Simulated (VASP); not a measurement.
# B3W (Fm-3m) in VASP: further runs, part 2 of 2

VASP 6.6.1. The steps go on from the part before.

**3. Single point, r2SCAN**

This run uses another cell than the first one, of 8.92 Å³/atom.

Contents of POSCAR:

```
B3W
1.0
    0.0000000000      2.6131513964      2.6131513964
    2.6131513964      0.0000000000      2.6131513964
    2.6131513964      2.6131513964      0.0000000000
B W
3 1
Direct
    0.5000000000      0.5000000000      0.5000000000
    0.2500000000      0.2500000000      0.2500000000
    0.7500000000      0.7500000000      0.7500000000
    0.0000000000      0.0000000000      0.0000000000
```

Contents of INCAR.step1:

```
PREC = Accurate ; ENCUT = 550
ISMEAR = 0 ; SIGMA = 0.1
LREAL = False ; LASPH = True
NELM = 120 ; NBANDS = 20
GGA = PE ; ALGO = Normal
EDIFF = 1E-5 ; LWAVE = True
LCHARG = False ; GGA_COMPAT = False
```

Contents of INCAR.step2:

```
PREC = Accurate ; ENCUT = 550
EDIFF = 1E-6 ; ISMEAR = 0
SIGMA = 0.1 ; LREAL = False
LASPH = True ; NELM = 120
ALGO = Normal ; ISIF = 2
LWAVE = False ; LCHARG = False
METAGGA = R2SCAN ; LMIXTAU = True
NBANDS = 20 ; ISTART = 1
GGA_COMPAT = False
```

Contents of KPOINTS:

```
Automatic mesh
0
Gamma
  6 6 6
```

Potentials or basis: VASP PAW PBE potentials, release 64 (B, W_sv).

The run is started by

```console
$ cat potpaw_PBE.64/B/POTCAR potpaw_PBE.64/W_sv/POTCAR > POTCAR
$ cp INCAR.step1 INCAR
$ mpirun -np 1 vasp_std > vasp.out
$ cp INCAR.step2 INCAR
$ mpirun -np 1 vasp_std > vasp.out
```

OUTCAR:

```text
PREC = Accurate
   ENCUT = 550
   EDIFF = 1E-6
   ISMEAR = 0
   LREAL = False
   LASPH = True
   NELM = 120
   ISIF = 2
   METAGGA = R2SCAN
   ISTART = 1

 ion  position               nearest neighbor table
   1  0.500  0.500  0.500-   4 2.61   4 2.61   4 2.61   4 2.61   4 2.61   4 2.61
   2  0.250  0.250  0.250-   4 2.26   4 2.26   4 2.26   4 2.26
   3  0.750  0.750  0.750-   4 2.26   4 2.26   4 2.26   4 2.26
   4  0.000  0.000  0.000-   3 2.26   3 2.26   3 2.26   2 2.26   3 2.26   2 2.26   2 2.26   2 2.26
                             1 2.61   1 2.61   1 2.61   1 2.61   1 2.61   1 2.61

  LATTYP: Found a face centered cubic cell.
 ALAT       =     5.2263027928

  Lattice vectors:

 A1 = (   0.0000000000,   2.6131513964,   2.6131513964)
 A2 = (   2.6131513964,   0.0000000000,   2.6131513964)
 A3 = (   2.6131513964,   2.6131513964,   0.0000000000)

Analysis of symmetry for initial positions (statically):
=====================================================================
 Subroutine PRICEL returns:
 Original cell was already a primitive cell.

 Routine SETGRP: Setting up the symmetry group for a
 face centered cubic supercell.

 Subroutine GETGRP returns: Found 48 space group operations
 (whereof 48 operations were pure point group operations)
 out of a pool of 48 trial point group operations.

The static configuration has the point symmetry O_h .

Analysis of symmetry for dynamics (positions and initial velocities):
=====================================================================
 Subroutine PRICEL returns:
 Original cell was already a primitive cell.

 Routine SETGRP: Setting up the symmetry group for a
 face centered cubic supercell.

 Subroutine GETGRP returns: Found 48 space group operations
 (whereof 48 operations were pure point group operations)
 out of a pool of 48 trial point group operations.

The dynamic configuration has the point symmetry O_h .

 Subroutine INISYM returns: Found 48 space group operations
 (whereof 48 operations are pure point group operations),
 and found     1 'primitive' translations

----------------------------------------------------------------------------------------

                                     Primitive cell

  volume of cell :      35.6881

  direct lattice vectors                    reciprocal lattice vectors
     0.000000000  2.613151396  2.613151396    -0.191339851  0.191339851  0.191339851
     2.613151396  0.000000000  2.613151396     0.191339851 -0.191339851  0.191339851
     2.613151396  2.613151396  0.000000000     0.191339851  0.191339851 -0.191339851

  length of vectors
     3.695554145  3.695554145  3.695554145     0.331410344  0.331410344  0.331410344

  position of ions in fractional coordinates (direct lattice)
     0.500000000  0.500000000  0.500000000
     0.250000000  0.250000000  0.250000000
     0.750000000  0.750000000  0.750000000
     0.000000000  0.000000000  0.000000000

  ion indices of the primitive-cell ions
   primitive index   ion index
                 1           1
                 2           2
                 3           3
                 4           4

----------------------------------------------------------------------------------------

 KPOINTS: Automatic mesh

Automatic generation of k-mesh.
 Grid dimensions read from file:
 generate k-points for:    6    6    6

 Generating k-lattice:

  Cartesian coordinates                     Fractional coordinates (reciprocal lattice)
    -0.031889975  0.031889975  0.031889975     0.166666667  0.000000000  0.000000000
     0.031889975 -0.031889975  0.031889975     0.000000000  0.166666667  0.000000000
     0.031889975  0.031889975 -0.031889975     0.000000000  0.000000000  0.166666667

  Length of vectors
     0.055235057  0.055235057  0.055235057

  Shift w.r.t. Gamma in fractional coordinates (k-lattice)
     0.000000000  0.000000000  0.000000000

 Subroutine IBZKPT returns following result:
 ===========================================

 Found     16 irreducible k-points:

 Following reciprocal coordinates:
            Coordinates               Weight
  0.000000  0.000000  0.000000      1.000000
  0.166667  0.000000  0.000000      8.000000
  0.333333  0.000000  0.000000      8.000000
  0.500000  0.000000  0.000000      4.000000
  0.166667  0.166667  0.000000      6.000000
  0.333333  0.166667  0.000000     24.000000
[... 8 lines left out ...]
 -0.333333  0.333333  0.166667     24.000000
 -0.333333  0.500000  0.166667     12.000000
   k-points           NKPTS =     16   k-points in BZ     NKDIM =     16   number of bands    NBANDS=     20
   number of dos      NEDOS =    301   number of ions     NIONS =      4
   total plane-waves  NPLWV =  21952
   dimension x,y,z NGX =    28 NGY =   28 NGZ =   28
   dimension x,y,z NGXF=    56 NGYF=   56 NGZF=   56
   ions per type =               3   1
   NGX,Y,Z   is equivalent  to a cutoff of  12.60, 12.60, 12.60 a.u.
   NGXF,Y,Z  is equivalent  to a cutoff of  25.19, 25.19, 25.19 a.u.
 SYSTEM =  unknown system
   PREC   = accura    normal or accurate (medium, high low for compatibility)
   ISTART =      1    job   : 0-new  1-cont  2-samecut
   ICHARG =      0    charge: 1-file 2-atom 10-const
   ISPIN  =      1    spin polarized calculation?
   LNONCOLLINEAR =      F non collinear calculations
   LSORBIT =      F    spin-orbit coupling
   LASPH  =      T    aspherical Exc in radial PAW
   ENCUT  =  550.0 eV  40.42 Ry    6.36 a.u.   7.07  7.07  7.07*2*pi/ulx,y,z
   NELM   =    120;   NELMIN=  2; NELMDL=  0     # of ELM steps
   EDIFF  = 0.1E-05   stopping-criterion for ELM
   LREAL  =      F    real-space projection
   EDIFFG = 0.1E-04   stopping-criterion for IOM
   NSW    =      0    number of steps for IOM
   IBRION =     -1    ionic relax: 0-MD 1-quasi-New 2-CG
   NFREE  =      0    steps in history (QN), initial steepest desc. (CG)
   ISIF   =      2    stress and relaxation
   ISYM   =      2    0-nonsym 1-usesym 2-fastsym
   POTIM  = 0.5000    time-step for ionic-motion
   TEBEG  =    0.0;   TEEND  =   0.0 temperature during run
   PSTRESS=    0.0 pullay stress
   NELECT =      23.0000    total number of electrons
   NUPDOWN=      -1.0000    fix difference up-down
   EMIN   =  10.00;   EMAX   =-10.00  energy-range for DOS
   EFERMI =   0.00;   METHOD = LEGACY
   ISMEAR =     0;   SIGMA  =   0.10  broadening in eV -4-tet -1-fermi 0-gaus
   EFERMI_NEDOS =   21; number of points for ismear=-14 and -15
   IALGO  =     38    algorithm
   IMIX   =      4    mixing-type and parameters
     AMIX     =   0.40;   BMIX     =  1.00
     AMIX_MAG =   1.60;   BMIX_MAG =  1.00
  volume/ion in A,a.u.               =       8.92        60.21
  Fermi-wavevector in a.u.,A,eV,Ry     =   1.414087  2.672237 27.206791  1.999643
  Thomas-Fermi vector in A             =   2.535666
   LORBIT       =      0    0 simple, 1 ext, 2 COOP (PROOUT), +10 PAW based schemes
   METAGGA = R2SCAN    functional components
   LHFCALC =     F    Hartree Fock is set to
   AEXX    =    0.0000 exact exchange contribution
   IVDW    =     0    specifies the selected vdW correction
   LEPSILON=     F    determine dielectric tensor
   LRPA    =     F    only Hartree local field effects (RPA)
 non-spin polarized calculation
 Gauss-broadening in eV      SIGMA  =   0.10
  energy-cutoff  :      550.00
  volume of cell :       35.69
 maximum number of plane-waves:      1056
   NGX = 15   NGY = 15   NGZ = 15

 number of electron      22.9999999 magnetization

 Free energy of the ion-electron system (eV)
  ---------------------------------------------------
  ext. energy  EPLUGINS =         0.00000000
  ---------------------------------------------------
  free energy    TOTEN  =       -67.19544536 eV

  energy without entropy =      -67.18311840  energy(sigma->0) =      -67.18928188

 E-fermi :   9.9387     XC(G=0): -14.1520

 val. band max:        9.8886173829   @ k =   0.5000   0.3333   0.1667
 cond. band min:       9.9435952463   @ k =   0.3333   0.3333   0.0000
 fundamental gap:      0.0549778634
 Fermi energy:         9.9387277521

 k-point     1 :       0.0000    0.0000    0.0000
  band No.  band energies     occupation
      1     -65.8416      2.00000
      2     -29.5479      2.00000
      3     -29.5479      2.00000
      4     -29.5479      2.00000
      5      -5.6582      2.00000
      6       3.6699      2.00000
[... 357 lines left out ...]
     19      18.5979      0.00000
     20      18.6003      0.00000

------------------------ aborting loop because EDIFF is reached ----------------------------------------

  FORCE on cell =-STRESS in cart. coord.  units (eV):
  Direction    XX          YY          ZZ          XY          YZ          ZX
  --------------------------------------------------------------------------------------
  -------------------------------------------------------------------------------------
  Total        0.1561711      0.1561711      0.1561711      0.0000000      0.0000000      0.0000000
  in kB        7.0111233      7.0111233      7.0111233      0.0000000      0.0000000      0.0000000
  external PRESSURE =       7.0111233 kB  Pullay stress =       0.0000000 kB

 VOLUME and BASIS-vectors are now :
 -----------------------------------------------------------------------------
  energy-cutoff  :      550.00
  volume of cell :       35.69
      direct lattice vectors                 reciprocal lattice vectors
     0.000000000  2.613151396  2.613151396    -0.191339851  0.191339851  0.191339851
     2.613151396  0.000000000  2.613151396     0.191339851 -0.191339851  0.191339851
     2.613151396  2.613151396  0.000000000     0.191339851  0.191339851 -0.191339851

 POSITION                                       TOTAL-FORCE (eV/Angst)
 -----------------------------------------------------------------------------------
      2.61315      2.61315      2.61315        -0.000000      0.000000     -0.000000
      1.30658      1.30658      1.30658         0.000000      0.000000      0.000000
      3.91973      3.91973      3.91973        -0.000000     -0.000000     -0.000000
      0.00000      0.00000      0.00000        -0.000000      0.000000     -0.000000
 -----------------------------------------------------------------------------------
    total drift:                               -0.000000     -0.000000      0.000000

  FREE ENERGIE OF THE ION-ELECTRON SYSTEM (eV)
  ---------------------------------------------------
  free  energy   TOTEN  =       -67.1954453606 eV

  energy  without entropy=      -67.1831183953  energy(sigma->0) =      -67.18928188
```

It took 62 s on 1 thread of Intel Xeon 8481C, shared host; peak memory 0.17 GiB.

Results:

* Free energy: -67.1954 eV
* Pressure: 0.7 GPa
* Band gap on the k mesh: zero (an odd number of electrons rules out a gap without spin polarisation)

Caveat: the PAW data sets were made with another functional, which shifts forces and pressure a little; spin-orbit coupling is left out, which moves the levels of the heavy elements; an odd number of electrons without spin polarisation forces a metal; a magnetic or distorted state may lie lower.

The gap in the log of VASP goes by the Fermi energy; the results here count the filled bands.